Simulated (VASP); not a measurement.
# Ba16O (a cell with a defect) in VASP: single point with PBE+D3(BJ)

Aim: the single point of Ba16O (a cell with a defect) with PBE+D3(BJ).

All numbers are computed with VASP 6.6.1; they aren't measurements. Logs are shortened: lines on timing, memory, paths and dates and some standing lists are left out, and cuts for length are marked.

## 1. The cell of the first run

The cell holds a defect, 17 atoms: a = 10.040 Å, b = 10.040 Å, c = 10.040 Å, α = 90.00°, β = 90.00°, γ = 90.00°.

## 2. Single point, PBE+D3(BJ)

Contents of INCAR:

```
SYSTEM = Ba16O
PREC = Accurate ; ENCUT = 520
EDIFF = 1E-6 ; ISMEAR = 0
SIGMA = 0.1 ; LREAL = Auto
LASPH = .True. ; NELM = 100
ALGO = Normal ; ISIF = 2
LWAVE = .False. ; LCHARG = .False.
GGA = PE ; IVDW = 12
NBANDS = 97
```

Contents of KPOINTS:

```
regular mesh
0
Gamma
  2 2 2
  0 0 0
```

Contents of POSCAR:

```
Ba16O
1.0
   10.0400000000      0.0000000000      0.0000000000
    0.0000000000     10.0400000000      0.0000000000
    0.0000000000      0.0000000000     10.0400000000
Ba O
16 1
Direct
    0.0254642430      0.0014299801      0.0003656375
    0.4748654382      0.0015016932      0.0003061753
    0.0005593625      0.4954576693      0.0047764940
   -0.0051527888     -0.0012464143      0.5137968127
    0.2501315737      0.2168552789      0.2405810757
    0.4997695219      0.4954432271      0.0047727092
    0.5054854582     -0.0012265936      0.5137986056
    0.7501312749      0.2455433267      0.2532488048
   -0.0027175299      0.5024034861      0.4936316733
    0.2501723108      0.7764459163      0.2366785857
    0.2501808765      0.2621784861      0.7384441235
    0.5030366534      0.5023865538      0.4936331673
    0.7501123506      0.7545991036      0.2483904382
    0.7501660359      0.2563466135      0.7521728088
    0.2501883466      0.7420026892      0.7475699203
    0.7501299801      0.7436941235      0.7573481076
    0.2501749004      0.9869424303      0.1030669323
```

Potentials or basis: VASP PAW PBE potentials, release 64 (Ba_sv, O).

The run is started by

```sh
$ cat potpaw_PBE.64/Ba_sv/POTCAR potpaw_PBE.64/O/POTCAR > POTCAR
$ mpirun -np 1 vasp_std > vasp.out
```

OUTCAR:

```text
SYSTEM = Ba16O
   PREC = Accurate
   ENCUT = 520
   EDIFF = 1E-6
   ISMEAR = 0
   LREAL = Auto
   LASPH = .True.
   NELM = 100
   ISIF = 2
   GGA = PE
   IVDW = 12
 IVDW          = 12

 ion  position               nearest neighbor table
   1  0.025  0.001  0.000-  17 2.48   5 3.95  10 3.98  15 4.28  11 4.34  13 4.47   8 4.48  16 4.50
                             2 4.51  14 4.52
   2  0.475  0.002  0.000-  17 2.48   5 3.95  10 3.98  15 4.28  11 4.34  13 4.47   8 4.48  16 4.50
                             1 4.51  14 4.52
   3  0.001  0.495  0.005-  14 4.30  16 4.32   8 4.34  11 4.35  13 4.37  15 4.37  10 4.43   5 4.44

   4  0.995  0.999  0.514-  14 4.30  16 4.31  11 4.32  15 4.33   5 4.35   8 4.36  13 4.38  10 4.39

   5  0.250  0.217  0.241-  17 2.69   1 3.95   2 3.95   4 4.35   7 4.35  10 4.42   3 4.44   6 4.44
                             9 4.60  12 4.60
   6  0.500  0.495  0.005-  14 4.30  16 4.32   8 4.34  11 4.35  13 4.37  15 4.37  10 4.43   5 4.44

   7  0.505  0.999  0.514-  14 4.30  16 4.31  11 4.32  15 4.33   5 4.35   8 4.36  13 4.38  10 4.39

   8  0.750  0.246  0.253-  12 4.32   9 4.32   6 4.34   3 4.34   7 4.36   4 4.36   2 4.48   1 4.48

   9  0.997  0.502  0.494-  11 4.28  13 4.32   8 4.32  15 4.33  14 4.36  16 4.36  10 4.55   5 4.60

  10  0.250  0.776  0.237-  17 2.50   1 3.98   2 3.98   4 4.39   7 4.39   5 4.42   3 4.43   6 4.43
                            12 4.55   9 4.55
  11  0.250  0.262  0.738-  12 4.28   9 4.28   7 4.32   4 4.32   2 4.34   1 4.34   6 4.35   3 4.35

  12  0.503  0.502  0.494-  11 4.28  13 4.32   8 4.32  15 4.33  14 4.36  16 4.36  10 4.55   5 4.60

  13  0.750  0.755  0.248-  12 4.32   9 4.32   6 4.37   3 4.37   7 4.38   4 4.38   1 4.47   2 4.47

  14  0.750  0.256  0.752-   7 4.30   4 4.30   6 4.30   3 4.30  12 4.36   9 4.36   2 4.52   1 4.52

  15  0.250  0.742  0.748-   2 4.28   1 4.28   7 4.33   4 4.33  12 4.33   9 4.33   6 4.37   3 4.37

  16  0.750  0.744  0.757-   7 4.31   4 4.31   6 4.32   3 4.32  12 4.36   9 4.36   2 4.50   1 4.50

  17  0.250  0.987  0.103-   1 2.48   2 2.48  10 2.50   5 2.69

  LATTYP: Found a simple cubic cell.
 ALAT       =    10.0400000000

  Lattice vectors:

 A1 = (  10.0400000000,   0.0000000000,   0.0000000000)
 A2 = (   0.0000000000,  10.0400000000,   0.0000000000)
 A3 = (   0.0000000000,   0.0000000000,  10.0400000000)

Analysis of symmetry for initial positions (statically):
=====================================================================
 Subroutine PRICEL returns:
 Original cell was already a primitive cell.

 Routine SETGRP: Setting up the symmetry group for a
 simple cubic supercell.

 Subroutine GETGRP returns: Found  1 space group operations
 (whereof  1 operations were pure point group operations)
 out of a pool of 48 trial point group operations.

The static configuration has the point symmetry C_1 .

Analysis of symmetry for dynamics (positions and initial velocities):
=====================================================================
 Subroutine PRICEL returns:
 Original cell was already a primitive cell.

 Routine SETGRP: Setting up the symmetry group for a
 simple cubic supercell.

 Subroutine GETGRP returns: Found  1 space group operations
 (whereof  1 operations were pure point group operations)
 out of a pool of 48 trial point group operations.

The dynamic configuration has the point symmetry C_1 .

 Subroutine INISYM returns: Found  1 space group operations
 (whereof  1 operations are pure point group operations),
 and found     1 'primitive' translations

----------------------------------------------------------------------------------------

                                     Primitive cell

  volume of cell :    1012.0481

  direct lattice vectors                    reciprocal lattice vectors
    10.040000000  0.000000000  0.000000000     0.099601594  0.000000000  0.000000000
     0.000000000 10.040000000  0.000000000     0.000000000  0.099601594  0.000000000
     0.000000000  0.000000000 10.040000000     0.000000000  0.000000000  0.099601594

  length of vectors
    10.040000000 10.040000000 10.040000000     0.099601594  0.099601594  0.099601594

  position of ions in fractional coordinates (direct lattice)
     0.025464243  0.001429980  0.000365638
     0.474865438  0.001501693  0.000306175
     0.000559362  0.495457669  0.004776494
     0.994847211  0.998753586  0.513796813
     0.250131574  0.216855279  0.240581076
     0.499769522  0.495443227  0.004772709
[... 9 lines left out ...]
     0.750129980  0.743694123  0.757348108
     0.250174900  0.986942430  0.103066932

  ion indices of the primitive-cell ions
   primitive index   ion index
                 1           1
                 2           2
                 3           3
                 4           4
                 5           5
                 6           6
[... 9 lines left out ...]
                16          16
                17          17

----------------------------------------------------------------------------------------

 KPOINTS: regular mesh

Automatic generation of k-mesh.
 Grid dimensions read from file:
 generate k-points for:    2    2    2

 Generating k-lattice:

  Cartesian coordinates                     Fractional coordinates (reciprocal lattice)
     0.049800797  0.000000000  0.000000000     0.500000000  0.000000000  0.000000000
     0.000000000  0.049800797  0.000000000     0.000000000  0.500000000  0.000000000
     0.000000000  0.000000000  0.049800797     0.000000000  0.000000000  0.500000000

  Length of vectors
     0.049800797  0.049800797  0.049800797

  Shift w.r.t. Gamma in fractional coordinates (k-lattice)
     0.000000000  0.000000000  0.000000000

 Subroutine IBZKPT returns following result:
 ===========================================

 Found      8 irreducible k-points:

 Following reciprocal coordinates:
            Coordinates               Weight
  0.000000  0.000000  0.000000      1.000000
  0.500000  0.000000  0.000000      1.000000
  0.000000  0.500000  0.000000      1.000000
  0.000000  0.000000  0.500000      1.000000
  0.500000  0.500000  0.000000      1.000000
  0.000000  0.500000  0.500000      1.000000
  0.500000  0.000000  0.500000      1.000000
  0.500000  0.500000  0.500000      1.000000
   k-points           NKPTS =      8   k-points in BZ     NKDIM =      8   number of bands    NBANDS=     97
   number of dos      NEDOS =    301   number of ions     NIONS =     17
   total plane-waves  NPLWV = 512000
   dimension x,y,z NGX =    80 NGY =   80 NGZ =   80
   dimension x,y,z NGXF=   160 NGYF=  160 NGZF=  160
   ions per type =              16   1
   NGX,Y,Z   is equivalent  to a cutoff of  13.25, 13.25, 13.25 a.u.
   NGXF,Y,Z  is equivalent  to a cutoff of  26.49, 26.49, 26.49 a.u.
 SYSTEM =  Ba16O
   PREC   = accura    normal or accurate (medium, high low for compatibility)
   ISTART =      0    job   : 0-new  1-cont  2-samecut
   ICHARG =      2    charge: 1-file 2-atom 10-const
   ISPIN  =      1    spin polarized calculation?
   LNONCOLLINEAR =      F non collinear calculations
   LSORBIT =      F    spin-orbit coupling
   LASPH  =      T    aspherical Exc in radial PAW
   ENCUT  =  520.0 eV  38.22 Ry    6.18 a.u.  18.67 18.67 18.67*2*pi/ulx,y,z
   NELM   =    100;   NELMIN=  2; NELMDL= -5     # of ELM steps
   EDIFF  = 0.1E-05   stopping-criterion for ELM
   LREAL  =      T    real-space projection
   EDIFFG = 0.1E-04   stopping-criterion for IOM
   NSW    =      0    number of steps for IOM
   IBRION =     -1    ionic relax: 0-MD 1-quasi-New 2-CG
   NFREE  =      0    steps in history (QN), initial steepest desc. (CG)
   ISIF   =      2    stress and relaxation
   ISYM   =      2    0-nonsym 1-usesym 2-fastsym
   POTIM  = 0.5000    time-step for ionic-motion
   TEBEG  =    0.0;   TEEND  =   0.0 temperature during run
   PSTRESS=    0.0 pullay stress
   NELECT =     166.0000    total number of electrons
   NUPDOWN=      -1.0000    fix difference up-down
   EMIN   =  10.00;   EMAX   =-10.00  energy-range for DOS
   EFERMI =   0.00;   METHOD = LEGACY
   ISMEAR =     0;   SIGMA  =   0.10  broadening in eV -4-tet -1-fermi 0-gaus
   EFERMI_NEDOS =   21; number of points for ismear=-14 and -15
   IALGO  =     38    algorithm
   IMIX   =      4    mixing-type and parameters
     AMIX     =   0.40;   BMIX     =  1.00
     AMIX_MAG =   1.60;   BMIX_MAG =  1.00
  volume/ion in A,a.u.               =      59.53       401.74
  Fermi-wavevector in a.u.,A,eV,Ry     =   0.896143  1.693464 10.926453  0.803072
  Thomas-Fermi vector in A             =   2.018564
   LORBIT       =      0    0 simple, 1 ext, 2 COOP (PROOUT), +10 PAW based schemes
   GGA     = PE    functional components
   LHFCALC =     F    Hartree Fock is set to
   AEXX    =    0.0000 exact exchange contribution
   IVDW    =    12    specifies the selected vdW correction
   LEPSILON=     F    determine dielectric tensor
   LRPA    =     F    only Hartree local field effects (RPA)
 non-spin polarized calculation
 Gauss-broadening in eV      SIGMA  =   0.10
  energy-cutoff  :      520.00
  volume of cell :     1012.05
 maximum number of plane-waves:     27278
 NGX is ok and might be reduce to    80

 number of electron     165.9999995 magnetization

 Free energy of the ion-electron system (eV)
  ---------------------------------------------------
  ext. energy  EPLUGINS =         0.00000000
  ---------------------------------------------------
  free energy    TOTEN  =       -40.19045286 eV

  energy without entropy =      -40.13798791  energy(sigma->0) =      -40.16422038

 E-fermi :   1.7043     XC(G=0):  -7.4197

 val. band max:        1.6859381344   @ k =   0.5000   0.0000   0.0000
 cond. band min:       1.7127721539   @ k =   0.5000   0.0000   0.0000
 fundamental gap:      0.0268340195
 Fermi energy:         1.7042851697

 k-point     1 :       0.0000    0.0000    0.0000
  band No.  band energies     occupation
      1     -27.2575      2.00000
      2     -27.2364      2.00000
      3     -27.2185      2.00000
      4     -27.2174      2.00000
      5     -27.2160      2.00000
      6     -27.2135      2.00000
[... 773 lines left out ...]
     94       2.2293      0.00000
     95       2.2375      0.00000
 [bands above 95 left out]

------------------------ aborting loop because EDIFF is reached ----------------------------------------

 Edisp (eV)   -3.26699

 E8    (eV) :    -1.8663

  FORCE on cell =-STRESS in cart. coord.  units (eV):
  Direction    XX          YY          ZZ          XY          YZ          ZX
  --------------------------------------------------------------------------------------
  -------------------------------------------------------------------------------------
  Total      -1.45579    -1.56830    -0.88835    -0.00015    -0.36394     0.00109
  in kB      -2.30466    -2.48278    -1.40635    -0.00024    -0.57616     0.00172
  external pressure =       -2.06 kB  Pullay stress =        0.00 kB

 VOLUME and BASIS-vectors are now :
 -----------------------------------------------------------------------------
  energy-cutoff  :      520.00
  volume of cell :     1012.05
      direct lattice vectors                 reciprocal lattice vectors
    10.040000000  0.000000000  0.000000000     0.099601594  0.000000000  0.000000000
     0.000000000 10.040000000  0.000000000     0.000000000  0.099601594  0.000000000
     0.000000000  0.000000000 10.040000000     0.000000000  0.000000000  0.099601594

 POSITION                                       TOTAL-FORCE (eV/Angst)
 -----------------------------------------------------------------------------------
      0.25566      0.01436      0.00367        -0.185677     -0.002416     -0.100152
      4.76765      0.01508      0.00307         0.183905     -0.003547     -0.098733
      0.00562      4.97439      0.04796         0.003305      0.011804     -0.008159
      9.98827     10.02749      5.15852        -0.007967     -0.008482      0.010491
      2.51132      2.17723      2.41543         0.000605     -0.024210      0.002823
      5.01769      4.97425      0.04792        -0.003801      0.012003     -0.008392
[... 9 lines left out ...]
      7.53131      7.46669      7.60378         0.000238     -0.016395     -0.003913
      2.51176      9.90890      1.03479         0.000586      0.284247      0.171618
 -----------------------------------------------------------------------------------
    total drift:                                0.000459     -0.001989     -0.002612

  FREE ENERGIE OF THE ION-ELECTRON SYSTEM (eV)
  ---------------------------------------------------
  free  energy   TOTEN  =       -43.4574400074 eV

  energy  without entropy=      -43.4049750610  energy(sigma->0) =      -43.43120753
```

Wall time 26 min (1 thread of Oxide Virtual Turin-like, shared host); peak memory 1.2 GiB.

Results:

```
Free energy                : -43.4574 eV
Pressure                   : -0.2 GPa
Largest force              : 0.332 eV/Å
Band gap on the k mesh     : zero (bands 83 and 84 overlap by 0.43 eV)
Dispersion energy per atom : -0.192 eV
```

Forces in eV/Å, atoms in the order of the input:
```
Ba  -0.186 -0.002 -0.100
Ba   0.184 -0.004 -0.099
Ba   0.003  0.012 -0.008
Ba  -0.008 -0.008  0.010
Ba   0.001 -0.024  0.003
Ba  -0.004  0.012 -0.008
Ba   0.008 -0.008  0.010
Ba   0.000 -0.013 -0.018
Ba   0.002 -0.010 -0.020
Ba   0.000 -0.177  0.139
Ba  -0.001 -0.004 -0.005
Ba  -0.002 -0.010 -0.020
Ba   0.000  0.001 -0.006
Ba   0.001  0.010  0.005
Ba   0.000 -0.042 -0.051
Ba   0.000 -0.016 -0.004
O    0.001  0.284  0.172
```

Levels at points of the mesh, in eV from the Fermi level:
| k point | band 80 | band 81 | band 82 | band 83 | band 84 | band 85 | band 86 | band 87 |
| --- | --- | --- | --- | --- | --- | --- | --- | --- |
| (0.00, 0.00, 0.00) | -0.73 | -0.66 | -0.37 | -0.30 | 0.44 | 0.45 | 0.46 | 0.49 |
| (0.50, 0.00, 0.00) | -0.33 | -0.32 | -0.30 | -0.27 | -0.21 | -0.02 | 0.01 | 0.50 |
| (0.00, 0.50, 0.00) | -0.33 | -0.31 | -0.30 | -0.27 | -0.19 | -0.05 | 0.09 | 0.47 |
| (0.00, 0.00, 0.50) | -0.35 | -0.31 | -0.26 | -0.18 | -0.12 | -0.05 | 0.10 | 0.47 |
| (0.50, 0.50, 0.00) | -0.26 | -0.25 | -0.20 | -0.17 | -0.09 | 0.11 | 0.18 | 0.19 |
| (0.00, 0.50, 0.50) | -0.28 | -0.26 | -0.24 | -0.22 | 0.09 | 0.13 | 0.19 | 0.26 |
| (0.50, 0.00, 0.50) | -0.28 | -0.25 | -0.25 | -0.22 | 0.11 | 0.12 | 0.16 | 0.18 |
| (0.50, 0.50, 0.50) | 0.17 | 0.21 | 0.22 | 0.22 | 0.24 | 0.25 | 0.26 | 0.28 |

Caveat: spin-orbit coupling is left out, which moves the levels of the heavy elements.

The gap in the log of VASP goes by the Fermi energy; the results here count the filled bands.